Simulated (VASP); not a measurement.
Input of a VASP 6.6.1 run:

The input POSCAR:

```
TiSeS
1.0
    3.4882700000      0.0000000000      0.0000000000
   -1.7441300000      3.0209300000      0.0000000000
    0.0000000000      0.0000000000      6.1818900000
Ti Se S
1 1 1
Direct
    0.3333333333      0.6666666667      0.9859800000
    0.6666666667      0.3333333333      0.2432100000
    0.0000000000      0.0000000000      0.7708100000
```

The input INCAR.step1:

```
  PREC = Accurate
  ENCUT = 400
  EDIFF = 1E-5
  ISMEAR = 0
  SIGMA = 0.01
  LREAL = F
  LASPH = T
  NELM = 120
  ALGO = Normal
  ISIF = 2
  LWAVE = T
  LCHARG = F
  NBANDS = 19
  GGA = PE
  GGA_COMPAT = F
```

Contents of INCAR.step2:

```
  PREC = Accurate
  ENCUT = 400
  EDIFF = 1E-6
  ISMEAR = 0
  SIGMA = 0.01
  LREAL = F
  LASPH = T
  NELM = 120
  ALGO = Normal
  ISIF = 2
  LWAVE = F
  LCHARG = F
  GGA = B3
  LHFCALC = T
  AEXX = 0.2
  AGGAX = 0.72
  AGGAC = 0.81
  ALDAC = 0.19
  PRECFOCK = Normal
  NBANDS = 19
  ISTART = 1
  GGA_COMPAT = F
```

The input KPOINTS:

```
Automatic mesh
0
Gamma
  3 3 1
```

Potentials or basis: VASP PAW PBE potentials, release 64 (Ti_sv, Se, S).

Run with:

```console
$ cat potpaw_PBE.64/Ti_sv/POTCAR potpaw_PBE.64/Se/POTCAR potpaw_PBE.64/S/POTCAR > POTCAR
$ cp INCAR.step1 INCAR
$ mpirun -np 1 vasp_std > vasp.out
$ cp INCAR.step2 INCAR
$ mpirun -np 1 vasp_std > vasp.out
```

Task: What does it give for the band gap on the k mesh?

Result: 1.15 eV (least direct gap 1.26 eV).

Task: Estimate the pressure.

Result: 3.3 GPa.

Task: Predict the largest force.

Result: 0.055 eV/Å.

Forces on the atoms (eV/Å):
```
Ti   0.000  0.000  0.017
Se   0.000  0.000 -0.055
S    0.000  0.000  0.038
```

Caveat: the k points lie up to 1.02 Å⁻¹ apart, too coarse for converged energies, forces and pressures; the PAW data sets were made with another functional, which shifts forces and pressure a little; this functional lacks dispersion, which binds layers or chains, so the pressure and a relaxed spacing across them are unreliable. A k mesh can miss the band edges.

Cost: the B3LYP single point behind this (3 atoms in its input) took 36 s of wall time on one MPI rank of Intel Xeon 8481C. The host was shared with other jobs, which can slow a run.
